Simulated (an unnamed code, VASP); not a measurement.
# MoSeS: VASP beside the unnamed code

```xyz
3
Lattice="3.1581 0.0000 0.0000 -1.5790 2.7350 0.0000 0.0000 0.0000 24.5400" Properties=species:S:1:pos:R:3 pbc="T T T"
Se    0.0000    1.8233   13.6784
Mo    1.5790    0.9117   15.3905
S     0.0000    1.8233   16.9276
```

Alike in both runs: task single point; functional PBEsol; dispersion D4; k mesh 12 × 12 × 1; occupations gaussian, width 0.04 eV; no spin polarisation.

```csv
,VASP,unnamed code
version,VASP 6.6.1,unnamed code
potentials or method,"VASP PAW PBE potentials, release 64 (Se, Mo_sv, S), cutoff 400 eV","scalar-relativistic, plane waves, PAW"
valence electrons in the cell,26,36
```

|  | VASP | unnamed code | unnamed code less VASP |
| --- | --- | --- | --- |
| gap on the k mesh at the Fermi level (eV) | 1.69 | 1.69 | -0.003 |
| least direct gap on the mesh (eV) | 1.87 | 1.87 | -0.002 |
| rms of the force components (eV/Å) | 0.018 | 0.006 | -0.0118 |

VASP's potentials were made for PBE, not for PBEsol, and the unnamed code warns of the same on its side. Atom by atom the forces differ by 0.023 eV/Å (rms over components). VASP's potentials hold 26 valence electrons a cell and the unnamed code's 36, so a difference there can come from the potentials and not from the codes.

Run times:

|  | VASP | unnamed code |
| --- | --- | --- |
| wall time | not given | 7.3 s |
| run on | 1 core | 2 threads |
| processor | AMD EPYC 7R43 (Zen 3) | Intel Xeon Platinum 8259CL (Skylake/Cascade Lake) |
| launch command | `mpirun -np 1 vasp_std > vasp.out` | `dft run input.yaml --threads 2 --pin off --max-ram 5120MiB --backend cpu --events-out ev --progress --plain --runs-dir out` |

Each time is that of a single run on a host shared with other jobs, which can slow it. A run may also have computed things that aren't shown. The unnamed code was a development build. These times show the scale of the cost.
